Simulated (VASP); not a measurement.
Se: single point with PBEsol

Se:

```
Se
1.0
     1.69750    0.98005    1.38568
    -1.69750    0.98005    1.38568
     0.00000   -1.96011    1.38568
Se
1
Direct
  0.00000 0.00000 0.00000
```

This isn't the form of Se at room conditions, which is trigonal, of chains.

| Property | Result |
| --- | --- |
| Program | VASP 6.6.1 |
| Task | single point |
| Functional | PBEsol |
| Potentials or basis | VASP PAW PBE potentials, release 64 (Se) |
| Cutoff | 500 eV |
| k mesh | 18 × 18 × 18 |
| Occupations | gaussian, width 0.05 eV |
| Spin | no spin polarisation |
| Dipole correction | no |
| Further INCAR settings | ALGO = Normal; EDIFF = 1e-06; NBANDS = 9 |

* Pressure: 92.2 GPa
* Band gap on the k mesh: zero (bands 3 and 4 overlap by 11.10 eV)

Levels at points of the mesh, in eV from the Fermi level:
```tsv
k point	band 1	band 2	band 3	band 4	band 5	band 6	band 7
(0.00, 0.00, 0.00)	-21.95	2.17	2.17	2.17	6.65	6.65	10.96
(0.50, 0.00, 0.00)	-17.57	-12.51	5.40	5.40	10.06	14.24	14.66
(0.50, 0.50, 0.00)	-12.86	-8.97	-8.97	-0.94	8.54	17.95	18.16
(0.50, 0.50, 0.50)	-7.34	-5.70	-5.70	-5.70	3.42	3.42	3.43
```

Run time: 26 s on 1 thread of Intel Xeon 8481C (shared host), peak memory 0.17 GiB.

Caveat: the cell stands under pressure; the PAW data sets were made with another functional, which shifts forces and pressure a little.
